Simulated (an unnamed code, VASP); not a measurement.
One calculation of Cr, two programs

The input POSCAR:

```
Cr
1.0
    4.1488009281      0.0000000000      0.0000000000
   -2.0744004640      3.5929669990      0.0000000000
    0.0000000000      0.0000000000      2.2385714997
Cr
3
Direct
    0.0000000000      1.0000000000      0.0000000000
    0.3333333333      0.6666666667      0.5000000000
    0.6666666667      0.3333333333      0.5000000000
```

The input INCAR.step1:

```
SYSTEM = Cr
ALGO = Normal ; EDIFF = 1E-5
ENCUT = 770 ; GGA = PE
GGA_COMPAT = .FALSE. ; ISMEAR = -1
LASPH = .TRUE. ; LCHARG = .FALSE.
LREAL = .FALSE. ; LWAVE = .TRUE.
NBANDS = 28 ; NELM = 120
PREC = Accurate ; SIGMA = 0.1
```

File INCAR.step2:

```
SYSTEM = Cr
ALGO = Normal ; EDIFF = 1E-6
ENCUT = 770 ; GGA_COMPAT = .FALSE.
ISIF = 2 ; ISMEAR = -1
ISTART = 1 ; LASPH = .TRUE.
LCHARG = .FALSE. ; LMIXTAU = .TRUE.
LREAL = .FALSE. ; LWAVE = .FALSE.
METAGGA = R2SCAN ; NBANDS = 28
NELM = 120 ; PREC = Accurate
SIGMA = 0.1
```

The input KPOINTS:

```
k-points
0
G
  10 10 15
  0 0 0
```

Input for the unnamed code:

```yaml
crystal:
  lattice:
    - [4.1488009281, 0.0, 0.0]
    - [-2.074400464, 3.592966999, 0.0]
    - [0.0, 0.0, 2.2385714997]
  atoms:
    - { symbol: Cr, position: [0.0, 1.0, 0.0] }
    - { symbol: Cr, position: [0.3333333333, 0.6666666667, 0.5] }
    - { symbol: Cr, position: [0.6666666667, 0.3333333333, 0.5] }
hamiltonian:
  xc: r2scan
  pseudopotentials:
    kind: paw
    paw:
      Cr: "pseudopotentials/Cr.paw"
basis:
  ecutwfc: 500
  fft_grid_basis: typed
kpoints:
  mp_grid: { grid: [10, 10, 15], shift: [0, 0, 0] }
magnetization:
  spin_polarized: false
scf:
  occupations: { method: fermi_dirac, width: 0.1 }
  lower_state_search: "off"
output:
  stress: true
```

Alike in both runs: task single point; functional r2SCAN; k mesh 10 × 10 × 15; occupations fermi-dirac, width 0.1 eV; no spin polarisation.

```csv
,VASP,unnamed code
version,VASP 6.6.1,unnamed code
potentials or method,"VASP PAW PBE potentials, release 64 (Cr_sv)","plane waves (500 eV) with PAW, scalar-relativistic"
plane-wave cutoff (eV),770,500
valence electrons in the cell,42,42
```

VASP gave:

| Item | Value |
| --- | --- |
| pressure (GPa) | 10.6 |
| traceless stress, the component that is largest in VASP (GPa) | 1.03 |

Problem. Estimate the unnamed code's values.

Solution. Pressure (GPa): 11.5; traceless stress, the component that is largest in VASP (GPa): 1.00.

VASP's potentials were made for PBE, not for r2SCAN. With one functional, cell and mesh, what is left measures potentials, basis and numerics.

Cost of the runs:

|  | unnamed code | VASP |
| --- | --- | --- |
| wall time | 21 s | not given |
| run on | 1 thread | 1 core |
| processor | Intel Xeon Platinum 8259CL (Skylake/Cascade Lake) | AMD EPYC 7R13 (Zen 3) |
| launch command | `dft run input.yaml --threads 1 --pin off --max-ram 3584MiB --backend cpu --events-out ev --progress --plain --runs-dir out` | `mpirun -np 1 vasp_std > vasp.out` |

Each time is that of a single run on a host shared with other jobs, which can slow it. A run may also have computed things that aren't shown. The unnamed code was a development build.
